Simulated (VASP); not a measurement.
# ZnGeP2 (I-42d) in VASP: notebook

The runs below take ZnGeP2 through single point, with PBE, r2SCAN.

Everything below comes from runs of VASP 6.6.1. Logs are shortened: lines on timing, memory, paths and dates and some standing lists are left out, and cuts for length are marked.

### 1 The cell of the first run

It takes space group I-42d (No. 122, tetragonal). The conventional cell has a = 5.447 Å, b = 5.447 Å, c = 10.731 Å, α = 90.00°, β = 90.00°, γ = 90.00°. Zn (site symmetry -4) has 4 P at 2.36 Å within 3.1 Å. Ge (site symmetry -4) has 4 P at 2.33 Å within 3.1 Å. P (site symmetry 2) has 2 Ge at 2.33 Å and 2 Zn at 2.36 Å within 3.1 Å.

### 2 Single point, PBE

File INCAR:

```
SYSTEM = ZnGeP2
PREC = Accurate
ENCUT = 500
EDIFF = 1E-6
ISMEAR = -1
SIGMA = 0.02
LREAL = .FALSE.
LASPH = .TRUE.
NELM = 120
ALGO = Normal
ISIF = 2
LWAVE = .FALSE.
LCHARG = .FALSE.
GGA = PE
NBANDS = 46
GGA_COMPAT = .FALSE.
```

File KPOINTS:

```
Automatic mesh
0
G
  6 6 6
  0 0 0
```

File POSCAR:

```
ZnGeP2
1.0
   -2.7233306711      2.7233306711      5.3656199512
    2.7233306711     -2.7233306711      5.3656199512
    2.7233306711      2.7233306711     -5.3656199512
Zn Ge P
2 2 4
Direct
    0.0000000000      0.0000000000      0.0000000000
    0.7500000000      0.2500000000      0.5000000000
    0.5000000000      0.5000000000      0.0000000000
    0.2500000000      0.7500000000      0.5000000000
    0.3750000000      0.3792106962      0.5042106962
    0.6207893038      0.1250000000      0.9957893038
    0.8750000000      0.8707893038      0.4957893038
    0.1292106962      0.6250000000      0.0042106962
```

Potentials or basis: VASP PAW PBE potentials, release 64 (Zn, Ge_d, P).

Command:

```
> cat potpaw_PBE.64/Zn/POTCAR potpaw_PBE.64/Ge_d/POTCAR potpaw_PBE.64/P/POTCAR > POTCAR
> mpirun -np 1 vasp_std > vasp.out
```

OUTCAR:

```text
SYSTEM = ZnGeP2
   PREC = Accurate
   ENCUT = 500
   EDIFF = 1E-6
   ISMEAR = -1
   LREAL = .FALSE.
   LASPH = .TRUE.
   NELM = 120
   ISIF = 2
   GGA = PE

 ion  position               nearest neighbor table
   1  0.000  0.000  0.000-   5 2.36   6 2.36   8 2.36   7 2.36
   2  0.750  0.250  0.500-   8 2.36   5 2.36   7 2.36   6 2.36
   3  0.500  0.500  0.000-   5 2.33   6 2.33   7 2.33   8 2.33
   4  0.250  0.750  0.500-   5 2.33   6 2.33   7 2.33   8 2.33
   5  0.375  0.379  0.504-   3 2.33   4 2.33   2 2.36   1 2.36
   6  0.621  0.125  0.996-   3 2.33   4 2.33   2 2.36   1 2.36
   7  0.875  0.871  0.496-   3 2.33   4 2.33   1 2.36   2 2.36
   8  0.129  0.625  0.004-   3 2.33   4 2.33   1 2.36   2 2.36

  LATTYP: Found a body centered tetragonal cell.
 ALAT       =     5.4466613422
 C/A-ratio  =     1.9702418102

  Lattice vectors:

 A1 = (  -2.7233306711,   2.7233306711,   5.3656199512)
 A2 = (   2.7233306711,  -2.7233306711,   5.3656199512)
 A3 = (   2.7233306711,   2.7233306711,  -5.3656199512)

Analysis of symmetry for initial positions (statically):
=====================================================================
 Subroutine PRICEL returns:
 Original cell was already a primitive cell.

 Routine SETGRP: Setting up the symmetry group for a
 body centered tetragonal supercell.

 Subroutine GETGRP returns: Found  8 space group operations
 (whereof  4 operations were pure point group operations)
 out of a pool of 16 trial point group operations.

The static configuration has the point symmetry S_4 .
 The point group associated with its full space group is D_2d.

Analysis of symmetry for dynamics (positions and initial velocities):
=====================================================================
 Subroutine PRICEL returns:
 Original cell was already a primitive cell.

 Routine SETGRP: Setting up the symmetry group for a
 body centered tetragonal supercell.

 Subroutine GETGRP returns: Found  8 space group operations
 (whereof  4 operations were pure point group operations)
 out of a pool of 16 trial point group operations.

The dynamic configuration has the point symmetry S_4 .
 The point group associated with its full space group is D_2d.

 Subroutine INISYM returns: Found  8 space group operations
 (whereof  4 operations are pure point group operations),
[... 103 lines left out ...]
   LNONCOLLINEAR =      F non collinear calculations
   LSORBIT =      F    spin-orbit coupling
   LASPH  =      T    aspherical Exc in radial PAW
   ENCUT  =  500.0 eV  36.75 Ry    6.06 a.u.  12.04 12.04 12.04*2*pi/ulx,y,z
   NELM   =    120;   NELMIN=  2; NELMDL= -5     # of ELM steps
   EDIFF  = 0.1E-05   stopping-criterion for ELM
   LREAL  =      F    real-space projection
   EDIFFG = 0.1E-04   stopping-criterion for IOM
   NSW    =      0    number of steps for IOM
   IBRION =     -1    ionic relax: 0-MD 1-quasi-New 2-CG
   NFREE  =      0    steps in history (QN), initial steepest desc. (CG)
   ISIF   =      2    stress and relaxation
   ISYM   =      2    0-nonsym 1-usesym 2-fastsym
   POTIM  = 0.5000    time-step for ionic-motion
   TEBEG  =    0.0;   TEEND  =   0.0 temperature during run
   PSTRESS=    0.0 pullay stress
   NELECT =      72.0000    total number of electrons
   NUPDOWN=      -1.0000    fix difference up-down
   EMIN   =  10.00;   EMAX   =-10.00  energy-range for DOS
   EFERMI =   0.00;   METHOD = LEGACY
   ISMEAR =    -1;   SIGMA  =   0.02  broadening in eV -4-tet -1-fermi 0-gaus
   EFERMI_NEDOS =   21; number of points for ismear=-14 and -15
   IALGO  =     38    algorithm
   IMIX   =      4    mixing-type and parameters
     AMIX     =   0.40;   BMIX     =  1.00
     AMIX_MAG =   1.60;   BMIX_MAG =  1.00
  volume/ion in A,a.u.               =      19.90       134.27
  Fermi-wavevector in a.u.,A,eV,Ry     =   1.256682  2.374785 21.487001  1.579250
  Thomas-Fermi vector in A             =   2.390378
   LORBIT       =      0    0 simple, 1 ext, 2 COOP (PROOUT), +10 PAW based schemes
   GGA     = PE    functional components
   LHFCALC =     F    Hartree Fock is set to
   AEXX    =    0.0000 exact exchange contribution
   IVDW    =     0    specifies the selected vdW correction
   LEPSILON=     F    determine dielectric tensor
   LRPA    =     F    only Hartree local field effects (RPA)
 non-spin polarized calculation
  energy-cutoff  :      500.00
  volume of cell :      159.18
 maximum number of plane-waves:      4074
   NGX = 25   NGY = 25   NGZ = 25

 number of electron      71.9999961 magnetization

 Free energy of the ion-electron system (eV)
  ---------------------------------------------------
  ext. energy  EPLUGINS =         0.00000000
  ---------------------------------------------------
  free energy    TOTEN  =       -34.52350945 eV

  energy without entropy =      -34.52350945  energy(sigma->0) =      -34.52350945

 E-fermi :   4.8160     XC(G=0):  -9.8657

 val. band max:        4.3842903394   @ k =   0.0000   0.0000   0.0000
 cond. band min:       5.6330376158   @ k =   0.5000   0.5000   0.0000
 fundamental gap:      1.2487472765
 Fermi energy:         4.8160379727

 k-point     1 :       0.0000    0.0000    0.0000
  band No.  band energies     occupation
      1     -20.4669      2.00000
      2     -20.4653      2.00000
      3     -20.4653      2.00000
      4     -20.4608      2.00000
      5     -20.4547      2.00000
      6     -20.4547      2.00000
[... 1165 lines left out ...]
     45       8.9080      0.00000
     46       9.4362      0.00000

 [... further k-points ...]
[... 5 lines left out ...]
  --------------------------------------------------------------------------------------
  -------------------------------------------------------------------------------------
  Total        2.4081418      2.4081418      2.3824590      0.0000000      0.0000000     -0.0000000
  in kB       24.2388483     24.2388483     23.9803420      0.0000000      0.0000000     -0.0000000
  external PRESSURE =      24.1526795 kB  Pullay stress =       0.0000000 kB

 VOLUME and BASIS-vectors are now :
 -----------------------------------------------------------------------------
  energy-cutoff  :      500.00
  volume of cell :      159.18
      direct lattice vectors                 reciprocal lattice vectors
    -2.723330671  2.723330671  5.365619951     0.000000000  0.183598711  0.093185877
     2.723330671 -2.723330671  5.365619951     0.183598711  0.000000000  0.093185877
     2.723330671  2.723330671 -5.365619951     0.183598711  0.183598711  0.000000000

 POSITION                                       TOTAL-FORCE (eV/Angst)
 -----------------------------------------------------------------------------------
      0.00000      0.00000      0.00000        -0.000000     -0.000000     -0.000000
     -0.00000      2.72333      2.68281        -0.000000     -0.000000     -0.000000
      0.00000      0.00000      5.36562        -0.000000      0.000000     -0.000000
      2.72333     -0.00000      2.68281        -0.000000     -0.000000     -0.000000
      1.38460      1.36167      1.34140        -0.068472     -0.000000     -0.000000
      1.36167      4.06206     -1.34140        -0.000000      0.068472      0.000000
      1.33873      1.36167      6.70702         0.068472      0.000000      0.000000
      1.36167     -1.33873      4.02421        -0.000000     -0.068472     -0.000000
 -----------------------------------------------------------------------------------
    total drift:                               -0.000005     -0.000005     -0.000007

  FREE ENERGIE OF THE ION-ELECTRON SYSTEM (eV)
  ---------------------------------------------------
  free  energy   TOTEN  =       -34.5235094469 eV

  energy  without entropy=      -34.5235094469  energy(sigma->0) =      -34.52350945
```

OSZICAR:

```text
N       E                     dE             d eps       ncg     rms          rms(c)
DAV:   1     0.687639710558E+03    0.68764E+03   -0.32198E+04  3398   0.283E+03
DAV:   2     0.897033935457E+02   -0.59794E+03   -0.57309E+03  2760   0.823E+02
DAV:   3    -0.277399881820E+02   -0.11744E+03   -0.11547E+03  3006   0.199E+02
DAV:   4    -0.355241346847E+02   -0.77841E+01   -0.77484E+01  3460   0.572E+01
DAV:   5    -0.357030117541E+02   -0.17888E+00   -0.17876E+00  3244   0.941E+00    0.106E+01
DAV:   6    -0.345691550832E+02    0.11339E+01   -0.29822E+00  3734   0.335E+01    0.734E+00
DAV:   7    -0.345321325639E+02    0.37023E-01   -0.22024E+00  3330   0.799E+00    0.324E+00
DAV:   8    -0.345243602411E+02    0.77723E-02   -0.76609E-02  3176   0.186E+00    0.136E+00
DAV:   9    -0.345230691483E+02    0.12911E-02   -0.21596E-02  3418   0.736E-01    0.210E-01
DAV:  10    -0.345231819114E+02   -0.11276E-03   -0.22002E-03  3366   0.422E-01    0.105E-01
DAV:  11    -0.345234352865E+02   -0.25338E-03   -0.37085E-04  3164   0.138E-01    0.588E-02
DAV:  12    -0.345235059313E+02   -0.70645E-04   -0.12262E-04  3140   0.129E-01    0.105E-02
DAV:  13    -0.345235076868E+02   -0.17555E-05   -0.25784E-05  3254   0.660E-02    0.548E-03
DAV:  14    -0.345235094109E+02   -0.17241E-05   -0.66126E-06  2876   0.127E-02    0.223E-03
DAV:  15    -0.345235094469E+02   -0.36016E-07   -0.55572E-07  2070   0.519E-03
   1 F= -.34523509E+02 E0= -.34523509E+02  d E =-.184064E-11
```

Run time: 8.4 min. Hardware: 1 thread of AMD EPYC 9755, shared host; peak memory 0.38 GiB.

Results:

* Free energy: -34.5235 eV
* Pressure: 2.4 GPa
* Largest force: 0.068 eV/Å
* Band gap on the k mesh: 1.25 eV (least direct gap 1.40 eV)

Forces on the atoms (eV/Å):
```
Zn   0.000  0.000  0.000
Zn   0.000  0.000  0.000
Ge   0.000  0.000  0.000
Ge   0.000  0.000  0.000
P   -0.068  0.000  0.000
P    0.000  0.068  0.000
P    0.068  0.000  0.000
P    0.000 -0.068  0.000
```

Levels at points of the mesh, in eV from the valence-band top:
```
           k point  band 34  band 35  band 36  band 37  band 38  band 39
(0.00, 0.00, 0.00)    -0.08    -0.08     0.00     1.40     1.42     1.64
(0.50, 0.00, 0.00)    -1.87    -1.64    -0.97     2.41     2.53     2.82
(0.50, 0.50, 0.00)    -1.20    -0.75    -0.75     1.25     1.25     3.04
(0.50, 0.50, 0.50)    -1.93    -1.35    -1.35     1.27     1.27     1.49
```

A k mesh can miss the band edges. A hybrid or GW would open this gap; PBE tends to underestimate it.

### 3 Single point, PBE

This run uses another cell than the first one, of 20.50 Å³/atom.

File INCAR:

```
SYSTEM = ZnGeP2
PREC = Accurate
ENCUT = 500
EDIFF = 1E-6
ISMEAR = -1
SIGMA = 0.02
LREAL = .False.
LASPH = .True.
NELM = 120
ALGO = Normal
ISIF = 2
LWAVE = .False.
LCHARG = .False.
GGA = PE
NBANDS = 46
GGA_COMPAT = .False.
```

File KPOINTS:

```
Automatic mesh
0
Gamma
  6 6 6
  0 0 0
```

File POSCAR:

```
ZnGeP2
1.0
   -2.7500549865      2.7500549865      5.4211467255
    2.7500549865     -2.7500549865      5.4211467255
    2.7500549865      2.7500549865     -5.4211467255
Zn Ge P
2 2 4
Direct
    0.0000000000      0.0000000000      0.0000000000
    0.7500000000      0.2500000000      0.5000000000
    0.5000000000      0.5000000000      0.0000000000
    0.2500000000      0.7500000000      0.5000000000
    0.3750000000      0.3783565515      0.5033565515
    0.6216434485      0.1250000000      0.9966434485
    0.8750000000      0.8716434485      0.4966434485
    0.1283565515      0.6250000000      0.0033565515
```

Potentials or basis: VASP PAW PBE potentials, release 64 (Zn, Ge_d, P).

Command:

```
> cat potpaw_PBE.64/Zn/POTCAR potpaw_PBE.64/Ge_d/POTCAR potpaw_PBE.64/P/POTCAR > POTCAR
> mpirun -np 1 vasp_std > vasp.out
```

OUTCAR:

```text
SYSTEM = ZnGeP2
   PREC = Accurate
   ENCUT = 500
   EDIFF = 1E-6
   ISMEAR = -1
   LREAL = .False.
   LASPH = .True.
   NELM = 120
   ISIF = 2
   GGA = PE

 ion  position               nearest neighbor table
   1  0.000  0.000  0.000-   5 2.38   6 2.38   8 2.38   7 2.38
   2  0.750  0.250  0.500-   8 2.38   5 2.38   7 2.38   6 2.38
   3  0.500  0.500  0.000-   5 2.36   6 2.36   7 2.36   8 2.36
   4  0.250  0.750  0.500-   5 2.36   6 2.36   7 2.36   8 2.36
   5  0.375  0.378  0.503-   3 2.36   4 2.36   1 2.38   2 2.38
   6  0.622  0.125  0.997-   3 2.36   4 2.36   1 2.38   2 2.38
   7  0.875  0.872  0.497-   3 2.36   4 2.36   2 2.38   1 2.38
   8  0.128  0.625  0.003-   3 2.36   4 2.36   2 2.38   1 2.38

  LATTYP: Found a body centered tetragonal cell.
 ALAT       =     5.5001099730
 C/A-ratio  =     1.9712866659

  Lattice vectors:

 A1 = (  -2.7500549865,   2.7500549865,   5.4211467255)
 A2 = (   2.7500549865,  -2.7500549865,   5.4211467255)
 A3 = (   2.7500549865,   2.7500549865,  -5.4211467255)

Analysis of symmetry for initial positions (statically):
[... 187 lines left out ...]
 E-fermi :   4.5549     XC(G=0):  -9.7299

 val. band max:        4.0975090257   @ k =   0.0000   0.0000   0.0000
 cond. band min:       5.2465347164   @ k =   0.5000   0.5000  -0.0000
 fundamental gap:      1.1490256907
 Fermi energy:         4.5548584898

 k-point     1 :       0.0000    0.0000    0.0000
  band No.  band energies     occupation
      1     -20.7231      2.00000
      2     -20.7215      2.00000
      3     -20.7215      2.00000
      4     -20.7178      2.00000
      5     -20.7121      2.00000
      6     -20.7121      2.00000
[... 1165 lines left out ...]
     45       8.5739      0.00000
     46       9.0716      0.00000

 [... further k-points ...]
[... 5 lines left out ...]
  --------------------------------------------------------------------------------------
  -------------------------------------------------------------------------------------
  Total       -0.0199721     -0.0199721     -0.0027665      0.0000000      0.0000000      0.0000000
  in kB       -0.1951197     -0.1951197     -0.0270273      0.0000000      0.0000000      0.0000000
  external PRESSURE =      -0.1390889 kB  Pullay stress =       0.0000000 kB

 VOLUME and BASIS-vectors are now :
 -----------------------------------------------------------------------------
  energy-cutoff  :      500.00
  volume of cell :      164.00
      direct lattice vectors                 reciprocal lattice vectors
    -2.750054986  2.750054986  5.421146725     0.000000000  0.181814546  0.092231409
     2.750054986 -2.750054986  5.421146725     0.181814546  0.000000000  0.092231409
     2.750054986  2.750054986 -5.421146725     0.181814546  0.181814546  0.000000000

 POSITION                                       TOTAL-FORCE (eV/Angst)
 -----------------------------------------------------------------------------------
      0.00000      0.00000      0.00000        -0.000000      0.000000      0.000000
      0.00000      2.75005      2.71057        -0.000000      0.000000     -0.000000
      0.00000      0.00000      5.42115        -0.000000      0.000000     -0.000000
      2.75005      0.00000      2.71057        -0.000000      0.000000     -0.000000
      1.39349      1.37503      1.35529         0.029879      0.000000      0.000000
      1.37503      4.10662     -1.35529        -0.000000     -0.029879      0.000000
      1.35657      1.37503      6.77643        -0.029879      0.000000      0.000000
      1.37503     -1.35657      4.06586        -0.000000      0.029879      0.000000
 -----------------------------------------------------------------------------------
    total drift:                               -0.000005     -0.000005     -0.000008

  FREE ENERGIE OF THE ION-ELECTRON SYSTEM (eV)
  ---------------------------------------------------
  free  energy   TOTEN  =       -34.5604643945 eV

  energy  without entropy=      -34.5604643945  energy(sigma->0) =      -34.56046439
```

stdout:

```text
POSCAR found type information on POSCAR ZnGeP
 POSCAR found :  3 types and       8 ions
 scaLAPACK will be used
 LDA part: xc-table for (Slater+PW92), standard interpolation
 POSCAR, INCAR and KPOINTS ok, starting setup
 FFT: planning ... GRIDC
 FFT: planning ... GRID_SOFT
 FFT: planning ... GRID
 WAVECAR not read
 entering main loop
```

Wall time 11 min (1 thread of AMD EPYC 9755, shared host); peak memory 0.41 GiB.

Results:

```yaml
Free_energy: -34.5605 eV
Pressure: 0.0 GPa
Largest_force: 0.030 eV/Å
Band_gap_on_the_k_mesh: 1.15 eV (least direct gap 1.19 eV)
```

Forces on the atoms (eV/Å):
```
Zn   0.000  0.000  0.000
Zn   0.000  0.000  0.000
Ge   0.000  0.000  0.000
Ge   0.000  0.000  0.000
P    0.030  0.000  0.000
P    0.000 -0.030  0.000
P   -0.030  0.000  0.000
P    0.000  0.030  0.000
```

Levels at points of the mesh, in eV from the valence-band top:
| k point | band 33 | band 34 | band 35 | band 36 | band 37 | band 38 | band 39 | band 40 |
| --- | --- | --- | --- | --- | --- | --- | --- | --- |
| (0.00, 0.00, 0.00) | -2.49 | -0.08 | -0.08 | 0.00 | 1.19 | 1.45 | 1.64 | 3.15 |
| (0.50, 0.00, 0.00) | -2.41 | -1.80 | -1.58 | -0.93 | 2.31 | 2.48 | 2.81 | 3.93 |
| (0.50, 0.50, 0.00) | -1.16 | -1.16 | -0.72 | -0.72 | 1.15 | 1.15 | 2.99 | 2.99 |
| (0.50, 0.50, 0.50) | -1.87 | -1.87 | -1.30 | -1.30 | 1.26 | 1.26 | 1.53 | 1.53 |

A k mesh can miss the band edges. PBE gaps usually lie below the measured ones, often by a third to a half.

(Continued in part 2 of 2.)
